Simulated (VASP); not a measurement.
# BaTiO3 (P4mm) in VASP: notebook

BaTiO3 is run at these levels: PBE+U; tasks: single point.

Program: VASP 6.6.1. These are calculated values, not measurements. Logs are shortened: lines on timing, memory, paths and dates and some standing lists are left out, and cuts for length are marked.

## 1. The cell of the first run

The structure is tetragonal, space group P4mm (No. 99). Conventional cell: a = 4.000 Å, b = 4.000 Å, c = 4.018 Å, α = 90.00°, β = 90.00°, γ = 90.00°. Ba (site symmetry 4mm) has 12 O at 2.79 to 2.88 Å and 8 Ti at 3.45 to 3.49 Å within 3.7 Å. Within 2.5 Å of Ti (site symmetry 4mm) lie 6 O at 1.89 to 2.13 Å. Within 2.5 Å of O (site symmetry 4mm) lie 2 Ti at 1.89 to 2.13 Å. O (site symmetry 2mm) has 2 Ti at 2.00 Å and 4 Ba at 2.79 to 2.88 Å and 8 O at 2.83 to 2.84 Å within 2.9 Å.

## 2. Single point, PBE+U

Input file INCAR:

```
PREC = Accurate ; ENCUT = 600
EDIFF = 1E-6 ; ISMEAR = 0
SIGMA = 0.01 ; LREAL = False
LASPH = True ; NELM = 200
ALGO = Normal ; ISIF = 2
LWAVE = False ; LCHARG = False
LMAXMIX = 4 ; LDAU = True
LDAUTYPE = 2 ; LDAUL = -1 2 -1
LDAUU = 0 1.5 0 ; LDAUJ = 0 0 0
LDAUPRINT = 1 ; GGA = PE
NBANDS = 28 ; GGA_COMPAT = False
```

Input file KPOINTS:

```
regular mesh
0
Gamma
  4 4 4
```

Input file POSCAR:

```
BaTiO3
1.0
    3.9998000000      0.0000000000      0.0000000000
    0.0000000000      3.9998000000      0.0000000000
    0.0000000000      0.0000000000      4.0180000000
Ba Ti O
1 1 3
Direct
    0.0000000000      0.0000000000      0.0000000000
    0.5000000000      0.5000000000      0.4900000000
    0.5000000000      0.5000000000      0.0190000000
    0.5000000000      0.0000000000      0.5170000000
    0.0000000000      0.5000000000      0.5170000000
```

Potentials or basis: VASP PAW PBE potentials, release 64 (Ba_sv, Ti_sv, O).

Run with:

```sh
cat potpaw_PBE.64/Ba_sv/POTCAR potpaw_PBE.64/Ti_sv/POTCAR potpaw_PBE.64/O/POTCAR > POTCAR
mpirun -np 1 vasp_std > vasp.out
```

OUTCAR:

```text
PREC = Accurate
   ENCUT = 600
   EDIFF = 1E-6
   ISMEAR = 0
   LREAL = False
   LASPH = True
   NELM = 200
   ISIF = 2
   GGA = PE

 ion  position               nearest neighbor table
   1  0.000  0.000  0.000-   4 2.79   5 2.79   5 2.79   4 2.79   3 2.83   3 2.83   3 2.83   3 2.83
                             4 2.88   5 2.88   5 2.88   4 2.88   2 3.45   2 3.45   2 3.45   2 3.45
   2  0.500  0.500  0.490-   3 1.89   4 2.00   5 2.00   4 2.00   5 2.00   3 2.13   1 3.45   1 3.45
                             1 3.45   1 3.45   1 3.49   1 3.49   1 3.49   1 3.49
   3  0.500  0.500  0.019-   2 1.89   2 2.13   1 2.83   1 2.83   1 2.83   1 2.83
   4  0.500  0.000  0.517-   2 2.00   2 2.00   1 2.79   1 2.79   1 2.88   1 2.88
   5  0.000  0.500  0.517-   2 2.00   2 2.00   1 2.79   1 2.79   1 2.88   1 2.88

  LATTYP: Found a simple tetragonal cell.
 ALAT       =     3.9998000000
 C/A-ratio  =     1.0045502275

  Lattice vectors:

 A1 = (   3.9998000000,   0.0000000000,   0.0000000000)
 A2 = (   0.0000000000,   3.9998000000,   0.0000000000)
 A3 = (   0.0000000000,   0.0000000000,   4.0180000000)

Analysis of symmetry for initial positions (statically):
=====================================================================
 Subroutine PRICEL returns:
 Original cell was already a primitive cell.

 Routine SETGRP: Setting up the symmetry group for a
 simple tetragonal supercell.

 Subroutine GETGRP returns: Found  8 space group operations
 (whereof  8 operations were pure point group operations)
 out of a pool of 16 trial point group operations.

The static configuration has the point symmetry C_4v.

Analysis of symmetry for dynamics (positions and initial velocities):
=====================================================================
 Subroutine PRICEL returns:
 Original cell was already a primitive cell.

 Routine SETGRP: Setting up the symmetry group for a
 simple tetragonal supercell.

 Subroutine GETGRP returns: Found  8 space group operations
 (whereof  8 operations were pure point group operations)
 out of a pool of 16 trial point group operations.

The dynamic configuration has the point symmetry C_4v.

 Subroutine INISYM returns: Found  8 space group operations
 (whereof  8 operations are pure point group operations),
 and found     1 'primitive' translations

----------------------------------------------------------------------------------------

                                     Primitive cell

  volume of cell :      64.2816

  direct lattice vectors                    reciprocal lattice vectors
     3.999800000  0.000000000  0.000000000     0.250012501  0.000000000  0.000000000
     0.000000000  3.999800000  0.000000000     0.000000000  0.250012501  0.000000000
     0.000000000  0.000000000  4.018000000     0.000000000  0.000000000  0.248880040

  length of vectors
     3.999800000  3.999800000  4.018000000     0.250012501  0.250012501  0.248880040

  position of ions in fractional coordinates (direct lattice)
     0.000000000  0.000000000  0.000000000
     0.500000000  0.500000000  0.490000000
     0.500000000  0.500000000  0.019000000
     0.500000000  0.000000000  0.517000000
     0.000000000  0.500000000  0.517000000

  ion indices of the primitive-cell ions
   primitive index   ion index
                 1           1
                 2           2
                 3           3
                 4           4
                 5           5

----------------------------------------------------------------------------------------

 KPOINTS: regular mesh

Automatic generation of k-mesh.
 Grid dimensions read from file:
 generate k-points for:    4    4    4

 Generating k-lattice:

  Cartesian coordinates                     Fractional coordinates (reciprocal lattice)
     0.062503125  0.000000000  0.000000000     0.250000000  0.000000000  0.000000000
     0.000000000  0.062503125  0.000000000     0.000000000  0.250000000  0.000000000
     0.000000000  0.000000000  0.062220010     0.000000000  0.000000000  0.250000000
[... 47 lines left out ...]
   LASPH  =      T    aspherical Exc in radial PAW
   ENCUT  =  600.0 eV  44.10 Ry    6.64 a.u.   7.99  7.99  8.02*2*pi/ulx,y,z
   NELM   =    200;   NELMIN=  2; NELMDL= -5     # of ELM steps
   EDIFF  = 0.1E-05   stopping-criterion for ELM
   LREAL  =      F    real-space projection
   EDIFFG = 0.1E-04   stopping-criterion for IOM
   NSW    =      0    number of steps for IOM
   IBRION =     -1    ionic relax: 0-MD 1-quasi-New 2-CG
   NFREE  =      0    steps in history (QN), initial steepest desc. (CG)
   ISIF   =      2    stress and relaxation
   ISYM   =      2    0-nonsym 1-usesym 2-fastsym
   POTIM  = 0.5000    time-step for ionic-motion
   TEBEG  =    0.0;   TEEND  =   0.0 temperature during run
   PSTRESS=    0.0 pullay stress
   NELECT =      40.0000    total number of electrons
   NUPDOWN=      -1.0000    fix difference up-down
   EMIN   =  10.00;   EMAX   =-10.00  energy-range for DOS
   EFERMI =   0.00;   METHOD = LEGACY
   ISMEAR =     0;   SIGMA  =   0.01  broadening in eV -4-tet -1-fermi 0-gaus
   EFERMI_NEDOS =   21; number of points for ismear=-14 and -15
   IALGO  =     38    algorithm
   IMIX   =      4    mixing-type and parameters
     AMIX     =   0.40;   BMIX     =  1.00
     AMIX_MAG =   1.60;   BMIX_MAG =  1.00
  volume/ion in A,a.u.               =      12.86        86.76
  Fermi-wavevector in a.u.,A,eV,Ry     =   1.397653  2.641181 26.578078  1.953434
  Thomas-Fermi vector in A             =   2.520888
   LORBIT       =      0    0 simple, 1 ext, 2 COOP (PROOUT), +10 PAW based schemes
 LDA+U is selected, type is set to LDAUTYPE =  2
   angular momentum for each species LDAUL =    -1    2   -1
   U (eV)           for each species LDAUU =   0.0  1.5  0.0
   J (eV)           for each species LDAUJ =   0.0  0.0  0.0
   GGA     = PE    functional components
   LHFCALC =     F    Hartree Fock is set to
   AEXX    =    0.0000 exact exchange contribution
   IVDW    =     0    specifies the selected vdW correction
   LEPSILON=     F    determine dielectric tensor
   LRPA    =     F    only Hartree local field effects (RPA)
 non-spin polarized calculation
 Gauss-broadening in eV      SIGMA  =   0.01
  energy-cutoff  :      600.00
  volume of cell :       64.28
 maximum number of plane-waves:      2176
 NGX is ok and might be reduce to    32

atom =   2  type =  2  l = 2

 onsite density matrix

spin component  1

  0.1145  0.0000  0.0000  0.0000 -0.0000
  0.0000  0.1216 -0.0000  0.0000  0.0000
  0.0000 -0.0000  0.2474 -0.0000 -0.0000
  0.0000  0.0000 -0.0000  0.1216  0.0000
 -0.0000  0.0000 -0.0000  0.0000  0.2395

spin component  2

  0.1145  0.0000  0.0000  0.0000 -0.0000
  0.0000  0.1216 -0.0000  0.0000  0.0000
  0.0000 -0.0000  0.2474 -0.0000 -0.0000
  0.0000  0.0000 -0.0000  0.1216  0.0000
 -0.0000  0.0000 -0.0000  0.0000  0.2395

 occupancies and eigenvectors

  o =  0.1145  v =  1.0000  0.0000  0.0000  0.0000  0.0000  0.0000  0.0000  0.0000  0.0000  0.0000      0.0000  0.0000  0.0000  0.0000  0.0000  0.0000  0.0000  0.0000  0.0000  0.0000
  o =  0.1145  v =  0.0000  0.0000  0.0000  0.0000  0.0000  1.0000  0.0000  0.0000  0.0000  0.0000      0.0000  0.0000  0.0000  0.0000  0.0000  0.0000  0.0000  0.0000  0.0000  0.0000
  o =  0.1216  v =  0.0000 -0.9995  0.0000  0.0319  0.0000  0.0000  0.0000  0.0000  0.0000  0.0000      0.0000  0.0000  0.0000  0.0000  0.0000  0.0000  0.0000  0.0000  0.0000  0.0000
  o =  0.1216  v =  0.0000  0.0000  0.0000  0.0000  0.0000  0.0000 -0.9995  0.0000  0.0319  0.0000      0.0000  0.0000  0.0000  0.0000  0.0000  0.0000  0.0000  0.0000  0.0000  0.0000
  o =  0.1216  v =  0.0000  0.0319  0.0000  0.9995 -0.0000  0.0000  0.0000  0.0000  0.0000  0.0000      0.0000  0.0000  0.0000  0.0000  0.0000  0.0000  0.0000  0.0000  0.0000  0.0000
  o =  0.1216  v =  0.0000  0.0000  0.0000  0.0000  0.0000  0.0000  0.0319  0.0000  0.9995 -0.0000      0.0000  0.0000  0.0000  0.0000  0.0000  0.0000  0.0000  0.0000  0.0000  0.0000
  o =  0.2395  v =  0.0000  0.0000 -0.0000 -0.0000  1.0000  0.0000  0.0000  0.0000  0.0000  0.0000      0.0000  0.0000  0.0000  0.0000  0.0000  0.0000  0.0000  0.0000  0.0000  0.0000
  o =  0.2395  v =  0.0000  0.0000  0.0000  0.0000  0.0000  0.0000  0.0000 -0.0000 -0.0000  1.0000      0.0000  0.0000  0.0000  0.0000  0.0000  0.0000  0.0000  0.0000  0.0000  0.0000
  o =  0.2474  v =  0.0000  0.0000  0.0000  0.0000  0.0000  0.0000  0.0000 -1.0000 -0.0000 -0.0000      0.0000  0.0000  0.0000  0.0000  0.0000  0.0000  0.0000  0.0000  0.0000  0.0000
  o =  0.2474  v =  0.0000  0.0000 -1.0000 -0.0000 -0.0000  0.0000  0.0000  0.0000  0.0000  0.0000      0.0000  0.0000  0.0000  0.0000  0.0000  0.0000  0.0000  0.0000  0.0000  0.0000

 number of electron      39.9999999 magnetization

 Free energy of the ion-electron system (eV)
  ---------------------------------------------------
  ext. energy  EPLUGINS =         0.00000000
  ---------------------------------------------------
  free energy    TOTEN  =       -38.93866938 eV

  energy without entropy =      -38.93866938  energy(sigma->0) =      -38.93866938

 E-fermi :   4.1234     XC(G=0): -11.2448

 val. band max:        3.8995661150   @ k =   0.5000   0.5000   0.5000
 cond. band min:       5.8311887392   @ k =   0.0000   0.0000   0.0000
 fundamental gap:      1.9316226242
 Fermi energy:         4.1233584259

 k-point     1 :       0.0000    0.0000    0.0000
  band No.  band energies     occupation
      1     -53.1208      2.00000
      2     -29.3408      2.00000
      3     -29.3136      2.00000
      4     -29.3136      2.00000
      5     -20.9628      2.00000
      6     -13.0453      2.00000
[... 547 lines left out ...]
     27      11.4983      0.00000
     28      11.6736      0.00000

------------------------ aborting loop because EDIFF is reached ----------------------------------------

  FORCE on cell =-STRESS in cart. coord.  units (eV):
  Direction    XX          YY          ZZ          XY          YZ          ZX
  --------------------------------------------------------------------------------------
  -------------------------------------------------------------------------------------
  Total        1.9675550      1.9675550      2.4088572      0.0000000      0.0000000      0.0000000
  in kB       49.0400594     49.0400594     60.0392355      0.0000000      0.0000000      0.0000000
  external PRESSURE =      52.7064515 kB  Pullay stress =       0.0000000 kB

 VOLUME and BASIS-vectors are now :
 -----------------------------------------------------------------------------
  energy-cutoff  :      600.00
  volume of cell :       64.28
      direct lattice vectors                 reciprocal lattice vectors
     3.999800000  0.000000000  0.000000000     0.250012501  0.000000000  0.000000000
     0.000000000  3.999800000  0.000000000     0.000000000  0.250012501  0.000000000
     0.000000000  0.000000000  4.018000000     0.000000000  0.000000000  0.248880040

 POSITION                                       TOTAL-FORCE (eV/Angst)
 -----------------------------------------------------------------------------------
      0.00000      0.00000      0.00000        -0.000000     -0.000000      0.069465
      1.99990      1.99990      1.96882         0.000000      0.000000      0.025219
      1.99990      1.99990      0.07634        -0.000000      0.000000      0.102520
      1.99990      0.00000      2.07731        -0.000000     -0.000000     -0.098602
      0.00000      1.99990      2.07731        -0.000000     -0.000000     -0.098602
 -----------------------------------------------------------------------------------
    total drift:                                0.000000     -0.000000     -0.000528

  FREE ENERGIE OF THE ION-ELECTRON SYSTEM (eV)
  ---------------------------------------------------
  free  energy   TOTEN  =       -38.9386693796 eV

  energy  without entropy=      -38.9386693796  energy(sigma->0) =      -38.93866938
```

Run time: 66 s. Hardware: 1 thread of Intel Xeon (Emerald Rapids), shared host; peak memory 0.2 GiB.

What came out:

```yaml
Free_energy: -38.9387 eV
Pressure: 5.3 GPa
Largest_force: 0.103 eV/Å
Band_gap_on_the_k_mesh: 1.93 eV (least direct gap 2.23 eV)
```

Forces in eV/Å, atoms in the order of the input:
```
Ba   0.000  0.000  0.069
Ti   0.000  0.000  0.025
O    0.000  0.000  0.103
O    0.000  0.000 -0.099
O    0.000  0.000 -0.099
```

Stress tensor (GPa, compression positive):
```
4.90 0.00 0.00
0.00 4.90 0.00
0.00 0.00 6.00
```

Eigenvalues of the final occupation matrices:
```csv
site,spin,trace,eigenvalues
site 2 d,1,0.84,0.11 0.12 0.12 0.24 0.25
site 2 d,2,0.84,0.11 0.12 0.12 0.24 0.25
```

Caveat: the cell stands under pressure; spin-orbit coupling is left out, which moves the levels of the heavy elements. A k mesh can miss the band edges.

## 3. Single point, PBE+U

Input file INCAR:

```
  PREC = Accurate
  ENCUT = 600
  EDIFF = 1E-6
  ISMEAR = 0
  SIGMA = 0.01
  LREAL = False
  LASPH = True
  NELM = 200
  ALGO = Normal
  ISIF = 2
  LWAVE = False
  LCHARG = False
  LMAXMIX = 4
  LDAU = True
  LDAUTYPE = 2
  LDAUL = -1 2 -1
  LDAUU = 0 3 0
  LDAUJ = 0 0 0
  LDAUPRINT = 1
  GGA = PE
  NBANDS = 28
  GGA_COMPAT = False
```

KPOINTS is that of step 2.

POSCAR is that of step 2.

Potentials or basis: VASP PAW PBE potentials, release 64 (Ba_sv, Ti_sv, O).

Run with:

```sh
cat potpaw_PBE.64/Ba_sv/POTCAR potpaw_PBE.64/Ti_sv/POTCAR potpaw_PBE.64/O/POTCAR > POTCAR
mpirun -np 1 vasp_std > vasp.out
```

Wall time 52 s (1 thread of Intel Xeon (Emerald Rapids), shared host); peak memory 0.2 GiB.

Results (log left out):

```
Free energy            : -37.9290 eV
Pressure               : 6.5 GPa
Largest force          : 0.255 eV/Å
Band gap on the k mesh : 2.11 eV (least direct gap 2.42 eV)
```

Forces on the atoms (eV/Å):
```
Ba   0.000  0.000  0.067
Ti   0.000  0.000  0.255
O    0.000  0.000 -0.107
O    0.000  0.000 -0.107
O    0.000  0.000 -0.107
```

Stress tensor (GPa, compression positive):
```
6.08 0.00 0.00
0.00 6.08 0.00
0.00 0.00 7.30
```

Levels at points of the mesh, in eV from the valence-band top:
```tsv
k point	band 18	band 19	band 20	band 21	band 22	band 23
(0.00, 0.00, 0.00)	-0.33	-0.30	-0.30	2.11	2.29	2.29
(0.50, 0.00, 0.00)	-1.70	-0.97	-0.89	2.45	3.80	3.82
(0.50, 0.50, 0.00)	-0.98	-0.98	-0.09	3.83	3.83	4.25
(0.00, 0.00, 0.50)	-1.88	-0.76	-0.76	2.29	3.85	3.85
(0.50, 0.00, 0.50)	-0.92	-0.90	-0.17	3.83	3.86	4.22
(0.50, 0.50, 0.50)	-0.08	-0.08	0.00	4.46	4.46	4.48
```

Eigenvalues of the final occupation matrices:
```tsv
site	spin	trace	eigenvalues
site 2 d	1	0.82	0.11 0.11 0.11 0.24 0.24
site 2 d	2	0.82	0.11 0.11 0.11 0.24 0.24
```

Caveat: the cell stands under pressure; spin-orbit coupling is left out, which moves the levels of the heavy elements. A k mesh can miss the band edges.
